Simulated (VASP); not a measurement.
W:

```
CELL_PARAMETERS angstrom
-1.58234 1.58234 1.58234
1.58234 -1.58234 1.58234
1.58234 1.58234 -1.58234
ATOMIC_POSITIONS crystal
W 0.00000 0.00000 0.00000
```

- Program: VASP 6.6.1
- Task: relaxation of cell and atoms
- Functional: LDA
- Potentials or basis: VASP PAW LDA potentials, release 64 (W_sv)
- Cutoff: 500 eV
- k mesh: 12 × 12 × 12
- Occupations: methfessel-paxton, width 0.1 eV
- Spin: no spin polarisation

At the start: pressure -7.3 GPa; volume 15.85 Å³/atom.

Problem. Where does the relaxation end?

Solution. Over 4 steps the energy falls by 8.4 meV/atom and the volume is 15.48 Å³/atom (-2.3 %); space group Im-3m (No. 229, to 0.1 Å) before and after.

The path:
| step | energy change (eV) | largest force (eV/Å) | pressure (GPa) | volume (Å³) |
| --- | --- | --- | --- | --- |
| 1 | 0.0000 | 0.0000 | -7.30 | 15.85 |
| 2 | 0.1064 | 0.0000 | 32.15 | 14.25 |
| 3 | -0.0084 | 0.0000 | -0.20 | 15.49 |
| 4 | -0.0084 | 0.0000 | -0.03 | 15.48 |

Final structure:
```
W
1.0
    -1.57016    1.57016    1.57016
     1.57016   -1.57016    1.57016
     1.57016    1.57016   -1.57016
W
1
Direct
  0.00000 0.00000 0.00000
```

Run time: the LDA cell relaxation behind this took 19 s on one MPI rank of Intel Xeon (Emerald Rapids). Launch command: `mpirun -np 1 vasp_std > vasp.out`. The host was shared, so the time is rough.
